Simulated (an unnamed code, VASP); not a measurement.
## Two plane-wave programs on CsPdSe3

POSCAR

```
CsPdSe3
1.0
    0.0000000000      7.4332430400      0.0000000000
    7.4332430400      0.0000000000      0.0000000000
    3.7166220200      3.7166220200     -5.4250832000
Pd Se Cs
2 6 2
Direct
    0.0000000000      0.0000000000      0.0000000000
    0.5000000000      0.5000000000      0.0000000000
    0.2258000000      0.2258000000      0.0000000000
    0.2258000000      0.7742000000      0.0000000000
    0.7742000000      0.7742000000      0.0000000000
    0.7742000000      0.2258000000      0.0000000000
    0.7139000000      0.7139000000      0.5722000000
    0.2861000000      0.2861000000      0.4278000000
    0.7500000000      0.2500000000      0.5000000000
    0.2500000000      0.7500000000      0.5000000000
```

Contents of INCAR.step1:

```
SYSTEM = CsPdSe3
ALGO = Normal
EDIFF = 1E-4
ENCUT = 520
GGA = PE
ISMEAR = -1
LASPH = .True.
LCHARG = .False.
LREAL = .False.
LWAVE = .True.
NBANDS = 48
NELM = 100
PREC = Accurate
SIGMA = 0.1
```

INCAR.step2

```
SYSTEM = CsPdSe3
ALGO = Normal
EDIFF = 1E-6
ENCUT = 520
ISIF = 2
ISMEAR = -1
ISTART = 1
LASPH = .True.
LCHARG = .True.
LELF = .True.
LMIXTAU = .True.
LREAL = .False.
LVHAR = .True.
LWAVE = .False.
METAGGA = R2SCAN
NBANDS = 48
NELM = 100
PREC = Accurate
SIGMA = 0.1
```

The input KPOINTS:

```
k-points
0
Gamma
  4 4 4
  0 0 0
```

Input for the unnamed code:

```yaml
crystal:
  lattice:
    - [0.0, 7.43324304, 0.0]
    - [7.43324304, 0.0, 0.0]
    - [3.71662202, 3.71662202, -5.4250832]
  atoms:
    - { symbol: Pd, position: [0.0, 0.0, 0.0] }
    - { symbol: Pd, position: [0.5, 0.5, 0.0] }
    - { symbol: Se, position: [0.2258, 0.2258, 0.0] }
    - { symbol: Se, position: [0.2258, 0.7742, 0.0] }
    - { symbol: Se, position: [0.7742, 0.7742, 0.0] }
    - { symbol: Se, position: [0.7742, 0.2258, 0.0] }
    - { symbol: Se, position: [0.7139, 0.7139, 0.5722] }
    - { symbol: Se, position: [0.2861, 0.2861, 0.4278] }
    - { symbol: Cs, position: [0.75, 0.25, 0.5] }
    - { symbol: Cs, position: [0.25, 0.75, 0.5] }
  symmetry: { tolerance: 0.0003 }
kpoints:
  mp_grid: { grid: [4, 4, 4], shift: [0, 0, 0] }
magnetization:
  spin_polarized: false
scf:
  occupations: { method: fermi_dirac }
  lower_state_search: light
hamiltonian:
  pseudopotentials: { kind: paw }
  xc: r2scan
basis:
  ecutwfc: 500
output:
  forces: true
  stress: true
  eigenvalues: true
```

Alike in both runs: task single point; functional r2SCAN; k mesh 4 × 4 × 4; no spin polarisation.

```csv
,VASP,unnamed code
version,VASP 6.6.1,unnamed code
potentials or method,"VASP PAW PBE potentials, release 64 (Pd, Se, Cs_sv), cutoff 520 eV",PAW plane waves
occupations,"fermi-dirac, width 0.1 eV",fermi-dirac
valence electrons in the cell,74,150
```

|  | VASP | unnamed code | unnamed code less VASP |
| --- | --- | --- | --- |
| gap on the k mesh at the Fermi level (eV) | none | none | - |
| pressure (GPa) | 0.2 | 0.2 | -0.05 |
| traceless stress, the component that is largest in VASP (GPa) | 0.66 | 0.68 | +0.021 |
| rms of the force components (eV/Å) | 0.459 | 0.463 | +0.0034 |

VASP's potentials were made for PBE, not for r2SCAN. Atom by atom the forces differ by 0.006 eV/Å (rms over components). A gap of «none» marks a metal or a gap that the smearing closes. VASP's potentials hold 74 valence electrons a cell and the unnamed code's 150, so a difference there can come from the potentials and not from the codes. The unnamed code's warnings: structure snapped to symmetry.

Spin-orbit coupling is off throughout.

Cost of the runs:

- unnamed code: 43 s of wall time on 1 thread of an Arm Neoverse V2, started by `dft run input.yaml --threads 1 --pin off --max-ram 2560MiB --backend cpu --events-out ev --progress --plain --runs-dir out`.

Each time is that of a single run on a host shared with other jobs, which can slow it. A time includes anything else that the run computed. The unnamed code was a development build.
